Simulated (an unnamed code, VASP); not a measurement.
**ScTa3F: VASP beside the unnamed code**

```
CELL_PARAMETERS angstrom
3.58058 -2.87655 0.00000
3.58058 2.87655 0.00000
0.00000 0.00000 4.65323
ATOMIC_POSITIONS crystal
Sc 0.50000 0.50000 0.00000
Ta 0.20036 0.20036 0.50000
Ta 0.79964 0.79964 0.50000
Ta 0.00000 0.00000 0.00000
F 0.50000 0.50000 0.50000
```

Alike in both runs: functional PBE; k mesh 4 × 4 × 4; occupations gaussian, width 0.1 eV; no spin polarisation.

The unnamed code relaxed the structure, and its values are those at the end. VASP's run is a single point on that final structure, the one shown.

```csv
,VASP,unnamed code
version,VASP 6.6.1,unnamed code
potentials or method,"VASP PAW PBE potentials, release 64 (Sc_sv, Ta_pv, F)","scalar-relativistic, plane waves, PAW"
plane-wave cutoff (eV),520,420
valence electrons in the cell,51,57
```

The unnamed code gave:

| Property | Result |
| --- | --- |
| gap on the k mesh at the Fermi level (eV) | none |
| pressure (GPa) | 0.1 |
| rms of the force components (eV/Å) | 0.008 |

Task: Which values does VASP return?

Result: gap on the k mesh at the Fermi level (eV): none; pressure (GPa): 0.2; rms of the force components (eV/Å): 0.020.

A gap of «none» marks a metal or a gap that the smearing closes. VASP's potentials hold 51 valence electrons a cell and the unnamed code's 57, so a difference there can come from the potentials and not from the codes.

Spin-orbit coupling is off throughout.

Run times:

- unnamed code: 237 s of wall time on 1 thread of an Intel Xeon at 2.5 GHz (Skylake/Cascade Lake), started by `dft run input.yaml --threads 1 --pin off --max-ram 2560MiB --backend cpu --events-out ev --progress --plain --runs-dir out`.

Each run was timed once on a shared host, so it is rough. The unnamed code's time covers its whole relaxation, of 24 steps. The unnamed code was a development build. These times show the scale of the cost.
